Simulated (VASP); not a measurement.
**ZnGeP2: single point with r2SCAN**

Crystal: ZnGeP2.

```xyz
8
Lattice="-2.7233 2.7233 5.3656 2.7233 -2.7233 5.3656 2.7233 2.7233 -5.3656" Properties=species:S:1:pos:R:3 pbc="T T T"
Zn    0.0000    0.0000    0.0000
Zn    0.0000    2.7233    2.6828
Ge    0.0000    0.0000    5.3656
Ge    2.7233    0.0000    2.6828
P     1.3846    1.3617    1.3414
P     1.3617    4.0621   -1.3414
P     1.3387    1.3617    6.7070
P     1.3617   -1.3387    4.0242
```

```json
{
 "Program": "VASP 6.6.1",
 "Task": "single point",
 "Functional": "r2SCAN",
 "Potentials or basis": "VASP PAW PBE potentials, release 64 (Zn, Ge_d, P)",
 "Cutoff": "550 eV",
 "k mesh": "6 × 6 × 6",
 "Occupations": "fermi-dirac, width 0.02 eV",
 "Spin": "no spin polarisation",
 "Dipole correction": "no",
 "Further INCAR settings": "ALGO = Normal; EDIFF = 1e-06; NBANDS = 46"
}
```

The pressure is -0.1 GPa. The largest force is 0.012 eV/Å and the band gap on the k mesh is 1.50 eV (least direct gap 1.63 eV).

Forces on the atoms (eV/Å):
```
Zn   0.000  0.000  0.000
Zn   0.000  0.000  0.000
Ge   0.000  0.000  0.000
Ge   0.000  0.000  0.000
P    0.012  0.000  0.000
P    0.000 -0.012  0.000
P   -0.012  0.000  0.000
P    0.000  0.012  0.000
```

Levels at points of the mesh, in eV from the valence-band top:
```tsv
k point	band 32	band 33	band 34	band 35	band 36	band 37	band 38	band 39	band 40	band 41
(0.00, 0.00, 0.00)	-2.68	-2.68	-0.08	-0.08	0.00	1.63	1.84	1.91	3.42	3.42
(0.50, 0.00, 0.00)	-2.82	-2.54	-1.93	-1.70	-0.99	2.69	2.81	3.09	4.35	4.44
(0.50, 0.50, 0.00)	-1.95	-1.25	-1.25	-0.78	-0.78	1.56	1.56	3.38	3.38	4.35
(0.50, 0.50, 0.50)	-2.58	-2.01	-2.01	-1.41	-1.41	1.50	1.50	1.73	1.73	2.71
```

Wall time 44 min on 1 thread of AMD EPYC 9755 128-Core Processor (shared host), peak memory 0.49 GiB.

Caveat: the PAW data sets were made with another functional, which shifts forces and pressure a little. A k mesh can miss the band edges.
